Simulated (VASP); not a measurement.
Here is a VASP 6.6.1 calculation.

The input INCAR:

```
SYSTEM = Ti
PREC     = Accurate       ! precision mode
ENCUT    = 520            ! plane-wave cutoff, eV
EDIFF    = 1E-6           ! SCF threshold, eV
ISMEAR   = 0              ! smearing method
SIGMA    = 0.15           ! smearing width, eV
LREAL    = .FALSE.        ! projectors in reciprocal space
LASPH    = .TRUE.         ! aspherical terms in the spheres
NELM     = 80             ! most SCF steps
ALGO     = Fast           ! electronic algorithm
ISIF     = 2              ! what is computed and relaxed
LWAVE    = .FALSE.        ! write WAVECAR
LCHARG   = .FALSE.        ! write CHGCAR
GGA      = PS             ! functional
NBANDS   = 19             ! bands
```

File KPOINTS:

```
Automatic mesh
0
G
  24 24 14
  0 0 0
```

The input POSCAR:

```
Ti
1.0
    2.7294140230      0.0000000000      0.0000000000
   -1.3647070115      2.3637418814      0.0000000000
    0.0000000000      0.0000000000      5.1843449025
Ti
2
Direct
    0.3333333333      0.6666666667      0.2500000000
    0.6666666667      0.3333333333      0.7500000000
```

Potentials or basis: VASP PAW PBE potentials, release 64 (Ti_sv).

Command:

```sh
$ cat potpaw_PBE.64/Ti_sv/POTCAR > POTCAR
$ mpirun -np 1 vasp_std > vasp.out
```

Problem. What does it give for the band gap on the k mesh?

Solution. Zero (bands 12 and 13 overlap by 0.30 eV).

Problem. What does it give for the pressure?

Solution. -0.6 GPa.

Stress tensor (GPa, compression positive):
```
  4.09   0.00   0.00
  0.00   4.09   0.00
  0.00   0.00 -10.01
```

Caveat: the stress differs along the axes, from -10 to 4 GPa; the PAW data sets were made with another functional, which shifts forces and pressure a little.

Cost: the PBEsol single point behind this (2 atoms in its input) needed 11 min on one MPI rank of Intel Xeon Platinum 8375C (Ice Lake). The host was shared with other jobs.
